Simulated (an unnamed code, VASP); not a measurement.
# B3N2 in VASP and in the unnamed code

```
CELL_PARAMETERS angstrom
2.47405 0.00000 0.00000
-1.23702 2.14259 0.00000
0.00000 0.00000 11.59362
ATOMIC_POSITIONS crystal
B 0.00000 0.00000 0.00000
B 0.33333 0.66667 0.66967
B 0.66667 0.33333 0.33033
N 0.33333 0.66667 0.33046
N 0.66667 0.33333 0.66954
```

Alike in both runs: functional PBE; k mesh 6 × 6 × 4; occupations gaussian, width 0.1 eV; no spin polarisation.

The unnamed code relaxed the structure, and its values are those at the end. VASP's run is a single point on that final structure, the one shown.

```csv
,VASP,unnamed code
version,VASP 6.6.1,unnamed code
potentials or method,"VASP PAW PBE potentials, release 64 (B, N)","scalar-relativistic, plane waves, PAW"
plane-wave cutoff (eV),520,420
valence electrons in the cell,19,19
```

```csv
,VASP,unnamed code,unnamed code less VASP
gap on the k mesh at the Fermi level (eV),none,none,-
pressure (GPa),0.1,0.1,-0.02
```

A gap of «none» marks a metal or a gap that the smearing closes.

The k mesh is coarse, so the values compare programs but aren't converged.

How long it took:

- unnamed code: 58 s of wall time on 1 thread of an Arm Neoverse V1, started by `dft run input.yaml --threads 1 --pin off --max-ram 2560MiB --backend cpu --events-out ev --progress --plain --runs-dir out`.

Each time is that of a single run on a host shared with other jobs, which can slow it. The unnamed code's time covers its whole relaxation, of 47 steps. The unnamed code was a development build.
